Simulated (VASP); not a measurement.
The system is LiTaBe2N3.

```
Li Ta Be N
1.0
     3.98819    0.00000    0.00000
    -1.99409    3.45387    0.00000
     0.00000    0.00000    5.57301
Li Ta Be N
1 1 2 3
Direct
  0.66667 0.33333 0.50000
  0.66667 0.33333 0.00000
  0.33333 0.66667 0.00000
  0.33333 0.66667 0.50000
  0.00000 0.00000 0.00000
  0.00000 0.00000 0.69071
  0.00000 0.00000 0.30929
```

The cell was generated, and may not be a known phase.

```yaml
Program: VASP 6.6.1
Task: relaxation of cell and atoms
Functional: PBE
Potentials_or_basis: VASP PAW PBE potentials, release 64 (Li_sv, Ta_pv, Be, N)
Cutoff: 750 eV
k_mesh: 4 × 4 × 2
Occupations: gaussian, width 0.15 eV
Spin: no spin polarisation
```

At the start: pressure -6.9 GPa; volume 10.97 Å³/atom.

**Question.** Where does the relaxation end?

**Answer.** Over 10 steps the energy falls by 40.3 meV/atom and the volume is 10.32 Å³/atom (-5.9 %); space group P-6m2 (No. 187, to 0.1 Å) before and after.

The path:
```tsv
step	energy change (eV)	largest force (eV/Å)	pressure (GPa)	volume (Å³)
1	0.0000	0.5432	-6.85	76.77
2	-0.1776	0.6116	0.49	71.65
3	-0.1785	0.6200	1.10	71.29
4	-0.2141	0.4215	0.56	71.40
5	-0.2656	0.1752	-0.06	71.64
6	-0.2184	0.5197	2.00	72.10
7	-0.2757	0.0905	0.29	71.79
8	-0.2797	0.1014	0.20	72.18
9	-0.2811	0.0986	0.20	72.05
10	-0.2823	0.0409	-0.23	72.25
```

Final structure:
```cif
data_structure
_symmetry_space_group_name_H-M 'P 1'
_symmetry_Int_Tables_number 1
_cell_length_a 3.8285
_cell_length_b 3.8285
_cell_length_c 5.6915
_cell_angle_alpha 90.000
_cell_angle_beta 90.000
_cell_angle_gamma 120.000
_cell_volume 72.25
loop_
_atom_site_label
_atom_site_type_symbol
_atom_site_fract_x
_atom_site_fract_y
_atom_site_fract_z
_atom_site_occupancy
Li1 Li 0.66667 0.33333 0.50000 1
Ta1 Ta 0.66667 0.33333 0.00000 1
Be1 Be 0.33333 0.66667 0.00000 1
Be2 Be 0.33333 0.66667 0.50000 1
N1 N 0.00000 0.00000 0.00000 1
N2 N 0.00000 0.00000 0.65752 1
N3 N 0.00000 0.00000 0.34248 1
```

Caveat: the k points lie up to 0.55 Å⁻¹ apart in the final cell, too coarse for converged energies and pressures of a metal; an odd number of electrons without spin polarisation forces a metal; a magnetic or distorted state may lie lower; the relaxation stopped at a loose force limit of 0.08 eV/Å, so its end isn't a converged minimum.

Time and hardware: the PBE cell relaxation behind this (7 atoms in its input) took 3.9 min (wall time) on one MPI rank of Intel Xeon 8481C. The command was `mpirun -np 1 vasp_std > vasp.out`. The host was shared with other jobs.
